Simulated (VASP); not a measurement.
# OH2 in VASP: single point with LDA

Aim: the single point of OH2 with LDA.

Everything below comes from runs of VASP 6.6.1. Logs are shortened: lines on timing, memory, paths and dates and some standing lists are left out, and cuts for length are marked.

### Step 1. The cell of the first run

The cell holds a molecule in a box, 3 atoms: a = 12.000 Å, b = 12.500 Å, c = 13.000 Å, α = 90.00°, β = 90.00°, γ = 90.00°.

### Step 2. Single point, LDA

INCAR

```
SYSTEM = H2O
PREC     = Accurate       ! precision mode
ENCUT    = 1000           ! plane-wave cutoff, eV
EDIFF    = 1E-6           ! SCF threshold, eV
ISMEAR   = 0              ! smearing method
SIGMA    = 0.01           ! smearing width, eV
LREAL    = .FALSE.        ! projectors in reciprocal space
LASPH    = .TRUE.         ! aspherical terms in the spheres
NELM     = 120            ! most SCF steps
ALGO     = Normal         ! electronic algorithm
ISIF     = 2              ! what is computed and relaxed
LWAVE    = .FALSE.        ! write WAVECAR
LCHARG   = .FALSE.        ! write CHGCAR
NBANDS   = 11             ! bands
GGA_COMPAT= .FALSE.      
NELMDL   = -8
```

KPOINTS

```
regular mesh
0
G
  1 1 1
  0 0 0
```

POSCAR

```
H2O
1.0
   12.0000000000      0.0000000000      0.0000000000
    0.0000000000     12.5000000000      0.0000000000
    0.0000000000      0.0000000000     13.0000000000
O H
1 2
Direct
    0.5000000000      0.5000000000      0.5229517360
    0.5000000000      0.5611373503      0.4770566512
    0.5000000000      0.4388626497      0.4770566512
```

Potentials or basis: VASP PAW LDA potentials, release 64 (O_h, H_h).

Command:

```console
cat potpaw_LDA.64/O_h/POTCAR potpaw_LDA.64/H_h/POTCAR > POTCAR
mpirun -np 1 vasp_gam > vasp.out
```

OUTCAR:

```text
SYSTEM = H2O
   PREC = Accurate
   ENCUT = 1000
   EDIFF = 1E-6
   ISMEAR = 0
   LREAL = .FALSE.
   LASPH = .TRUE.
   NELM = 120
   ISIF = 2
   NELMDL = -8

 ion  position               nearest neighbor table
   1  0.500  0.500  0.523-   2 0.97   3 0.97
   2  0.500  0.561  0.477-   1 0.97
   3  0.500  0.439  0.477-   1 0.97

  LATTYP: Found a simple orthorhombic cell.
 ALAT       =    12.0000000000
 B/A-ratio  =     1.0416666667
 C/A-ratio  =     1.0833333333

  Lattice vectors:

 A1 = (  12.0000000000,   0.0000000000,   0.0000000000)
 A2 = (   0.0000000000,  12.5000000000,   0.0000000000)
 A3 = (   0.0000000000,   0.0000000000,  13.0000000000)

Analysis of symmetry for initial positions (statically):
=====================================================================
 Subroutine PRICEL returns:
 Original cell was already a primitive cell.

 Routine SETGRP: Setting up the symmetry group for a
 simple orthorhombic supercell.

 Subroutine GETGRP returns: Found  4 space group operations
 (whereof  4 operations were pure point group operations)
 out of a pool of  8 trial point group operations.

The static configuration has the point symmetry C_2v.

Analysis of symmetry for dynamics (positions and initial velocities):
=====================================================================
 Subroutine PRICEL returns:
 Original cell was already a primitive cell.

 Routine SETGRP: Setting up the symmetry group for a
 simple orthorhombic supercell.

 Subroutine GETGRP returns: Found  4 space group operations
 (whereof  4 operations were pure point group operations)
 out of a pool of  8 trial point group operations.

The dynamic configuration has the point symmetry C_2v.

 Subroutine INISYM returns: Found  4 space group operations
 (whereof  4 operations are pure point group operations),
 and found     1 'primitive' translations

----------------------------------------------------------------------------------------

                                     Primitive cell

  volume of cell :    1950.0000

  direct lattice vectors                    reciprocal lattice vectors
    12.000000000  0.000000000  0.000000000     0.083333333  0.000000000  0.000000000
     0.000000000 12.500000000  0.000000000     0.000000000  0.080000000  0.000000000
     0.000000000  0.000000000 13.000000000     0.000000000  0.000000000  0.076923077

  length of vectors
    12.000000000 12.500000000 13.000000000     0.083333333  0.080000000  0.076923077

  position of ions in fractional coordinates (direct lattice)
     0.500000000  0.500000000  0.522951736
     0.500000000  0.561137350  0.477056651
     0.500000000  0.438862650  0.477056651

  ion indices of the primitive-cell ions
   primitive index   ion index
                 1           1
                 2           2
                 3           3

----------------------------------------------------------------------------------------

 KPOINTS: regular mesh

Automatic generation of k-mesh.
 Grid dimensions read from file:
 generate k-points for:    1    1    1

 Generating k-lattice:

  Cartesian coordinates                     Fractional coordinates (reciprocal lattice)
     0.083333333  0.000000000  0.000000000     1.000000000  0.000000000  0.000000000
     0.000000000  0.080000000  0.000000000     0.000000000  1.000000000  0.000000000
     0.000000000  0.000000000  0.076923077     0.000000000  0.000000000  1.000000000

  Length of vectors
     0.083333333  0.080000000  0.076923077

  Shift w.r.t. Gamma in fractional coordinates (k-lattice)
     0.000000000  0.000000000  0.000000000

 Subroutine IBZKPT returns following result:
 ===========================================

 Found      1 irreducible k-points:

 Following reciprocal coordinates:
            Coordinates               Weight
  0.000000  0.000000  0.000000      1.000000
   k-points           NKPTS =      1   k-points in BZ     NKDIM =      1   number of bands    NBANDS=     11
   number of dos      NEDOS =    301   number of ions     NIONS =      3
   total plane-waves  NPLWV = ******
   dimension x,y,z NGX =   126 NGY =  140 NGZ =  140
   dimension x,y,z NGXF=   252 NGYF=  280 NGZF=  280
   ions per type =               1   2
   NGX,Y,Z   is equivalent  to a cutoff of  17.46, 18.62, 17.90 a.u.
   NGXF,Y,Z  is equivalent  to a cutoff of  34.91, 37.24, 35.81 a.u.
 SYSTEM =  H2O
   PREC   = accura    normal or accurate (medium, high low for compatibility)
   ISTART =      0    job   : 0-new  1-cont  2-samecut
   ICHARG =      2    charge: 1-file 2-atom 10-const
   ISPIN  =      1    spin polarized calculation?
   LNONCOLLINEAR =      F non collinear calculations
   LSORBIT =      F    spin-orbit coupling
   LASPH  =      T    aspherical Exc in radial PAW
   ENCUT  = 1000.0 eV  73.50 Ry    8.57 a.u.  30.94 32.23 33.52*2*pi/ulx,y,z
   NELM   =    120;   NELMIN=  2; NELMDL= -8     # of ELM steps
   EDIFF  = 0.1E-05   stopping-criterion for ELM
   LREAL  =      F    real-space projection
   EDIFFG = 0.1E-04   stopping-criterion for IOM
   NSW    =      0    number of steps for IOM
   IBRION =     -1    ionic relax: 0-MD 1-quasi-New 2-CG
   NFREE  =      0    steps in history (QN), initial steepest desc. (CG)
   ISIF   =      2    stress and relaxation
   ISYM   =      2    0-nonsym 1-usesym 2-fastsym
   POTIM  = 0.5000    time-step for ionic-motion
   TEBEG  =    0.0;   TEEND  =   0.0 temperature during run
   PSTRESS=    0.0 pullay stress
   NELECT =       8.0000    total number of electrons
   NUPDOWN=      -1.0000    fix difference up-down
   EMIN   =  10.00;   EMAX   =-10.00  energy-range for DOS
   EFERMI =   0.00;   METHOD = LEGACY
   ISMEAR =     0;   SIGMA  =   0.01  broadening in eV -4-tet -1-fermi 0-gaus
   EFERMI_NEDOS =   21; number of points for ismear=-14 and -15
   IALGO  =     38    algorithm
   IMIX   =      4    mixing-type and parameters
     AMIX     =   0.40;   BMIX     =  1.00
     AMIX_MAG =   1.60;   BMIX_MAG =  1.00
  volume/ion in A,a.u.               =     650.00      4386.42
  Fermi-wavevector in a.u.,A,eV,Ry     =   0.262076  0.495251  0.934498  0.068684
  Thomas-Fermi vector in A             =   1.091609
   LORBIT       =      0    0 simple, 1 ext, 2 COOP (PROOUT), +10 PAW based schemes
   GGA     = CA    functional components
   LHFCALC =     F    Hartree Fock is set to
   AEXX    =    0.0000 exact exchange contribution
   IVDW    =     0    specifies the selected vdW correction
   LEPSILON=     F    determine dielectric tensor
   LRPA    =     F    only Hartree local field effects (RPA)
 non-spin polarized calculation
 Gauss-broadening in eV      SIGMA  =   0.01
  energy-cutoff  :     1000.00
  volume of cell :     1950.00
 maximum number of plane-waves:     70048
 NGX is ok and might be reduce to   126

 number of electron       8.0000002 magnetization

 Free energy of the ion-electron system (eV)
  ---------------------------------------------------
  ext. energy  EPLUGINS =         0.00000000
  ---------------------------------------------------
  free energy    TOTEN  =       -14.89511068 eV

  energy without entropy =      -14.89511068  energy(sigma->0) =      -14.89511068

 E-fermi :  -7.2647     XC(G=0):  -0.2858

 val. band max:       -7.3190567704   @ k =   0.0000   0.0000   0.0000
 cond. band min:      -0.9302936076   @ k =   0.0000   0.0000   0.0000
 fundamental gap:      6.3887631628
 Fermi energy:        -7.2646708359

 k-point     1 :       0.0000    0.0000    0.0000
  band No.  band energies     occupation
      1     -25.0623      2.00000
      2     -13.0864      2.00000
      3      -9.3504      2.00000
      4      -7.3191      2.00000
      5      -0.9303      0.00000
      6       0.2212      0.00000
      7       0.5415      0.00000
      8       0.7444      0.00000
      9       0.8422      0.00000
     10       0.8878      0.00000
     11       0.9481      0.00000

------------------------ aborting loop because EDIFF is reached ----------------------------------------

  FORCE on cell =-STRESS in cart. coord.  units (eV):
  Direction    XX          YY          ZZ          XY          YZ          ZX
  --------------------------------------------------------------------------------------
  -------------------------------------------------------------------------------------
  Total       -0.0143326      0.1957911     -0.0024116      0.0000000      0.0000000      0.0000000
  in kB       -0.0117760      0.1608677     -0.0019814      0.0000000      0.0000000      0.0000000
  external PRESSURE =       0.0490368 kB  Pullay stress =       0.0000000 kB

 VOLUME and BASIS-vectors are now :
 -----------------------------------------------------------------------------
  energy-cutoff  :     1000.00
  volume of cell :     1950.00
      direct lattice vectors                 reciprocal lattice vectors
    12.000000000  0.000000000  0.000000000     0.083333333  0.000000000  0.000000000
     0.000000000 12.500000000  0.000000000     0.000000000  0.080000000  0.000000000
     0.000000000  0.000000000 13.000000000     0.000000000  0.000000000  0.076923077

 POSITION                                       TOTAL-FORCE (eV/Angst)
 -----------------------------------------------------------------------------------
      6.00000      6.25000      6.79837         0.000000      0.000000      0.038075
      6.00000      7.01422      6.20174         0.000000      0.137418     -0.019038
      6.00000      5.48578      6.20174         0.000000     -0.137418     -0.019038
 -----------------------------------------------------------------------------------
    total drift:                                0.000000     -0.000000     -0.000005

  FREE ENERGIE OF THE ION-ELECTRON SYSTEM (eV)
  ---------------------------------------------------
  free  energy   TOTEN  =       -14.8951106799 eV

  energy  without entropy=      -14.8951106799  energy(sigma->0) =      -14.89511068
```

Run time: 5.1 min. Hardware: 1 thread of Intel Xeon Platinum 8259CL at 2.50GHz (Skylake/Cascade Lake), shared host; peak memory 2.3 GiB.

What came out:

- Free energy: -14.8951 eV
- Largest force: 0.139 eV/Å
- Gap between the frontier levels: 6.39 eV

Forces on the atoms (eV/Å):
```
O    0.000  0.000  0.038
H    0.000  0.137 -0.019
H    0.000 -0.137 -0.019
```
